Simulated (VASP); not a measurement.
Here is a VASP 6.6.1 calculation.

File INCAR:

```
SYSTEM = ZrTeSe
PREC = Accurate ; ENCUT = 400
EDIFF = 1E-6 ; ISMEAR = 0
SIGMA = 0.02 ; LREAL = .FALSE.
LASPH = .TRUE. ; NELM = 120
ALGO = Normal ; ISIF = 2
LWAVE = .FALSE. ; LCHARG = .FALSE.
LDIPOL = .TRUE. ; IDIPOL = 3
DIPOL = 0.5 0.5 0.500 ; GGA = PE
IVDW = 12 ; NBANDS = 19
GGA_COMPAT = .FALSE. ; NELMDL = -8
```

KPOINTS

```
regular mesh
0
G
  12 12 1
  0 0 0
```

The input POSCAR:

```
ZrTeSe
1.0
    3.6912289396      0.0000000000      0.0000000000
   -1.8456144698      3.1966980329      0.0000000000
    0.0000000000      0.0000000000     32.0000000000
Zr Se Te
1 1 1
Direct
    0.0000000000      0.0000000000      0.5041133835
    0.3333333333      0.6666666667      0.5541520476
    0.3333333333      0.6666666667      0.4417345689
```

Potentials or basis: VASP PAW PBE potentials, release 64 (Zr_sv, Se, Te).

The run is started by

```sh
$ cat potpaw_PBE.64/Zr_sv/POTCAR potpaw_PBE.64/Se/POTCAR potpaw_PBE.64/Te/POTCAR > POTCAR
$ mpirun -np 1 vasp_std > vasp.out
```

Q: Estimate the largest force.

A: 0.025 eV/Å.

Q: Estimate the band gap on the k mesh.

A: 0.10 eV (least direct gap 0.44 eV).

Q: Estimate the dispersion energy per atom.

A: -0.316 eV.

Forces in eV/Å, atoms in the order of the input:
```
Zr   0.000  0.000 -0.010
Se   0.000  0.000  0.025
Te   0.000  0.000 -0.015
```

Caveat: the cell differs from its parent crystal (biaxial strain -0.020, then relaxed in part); semilocal functionals underestimate gaps, and a narrow one can read as zero; spin-orbit coupling is left out, which moves the levels of the heavy elements.

Cost: the PBE+D3(BJ) single point behind this (3 atoms in its input) took 4.5 min (wall time) on one MPI rank of Intel Xeon 8481C. The host was shared, so the time is rough.
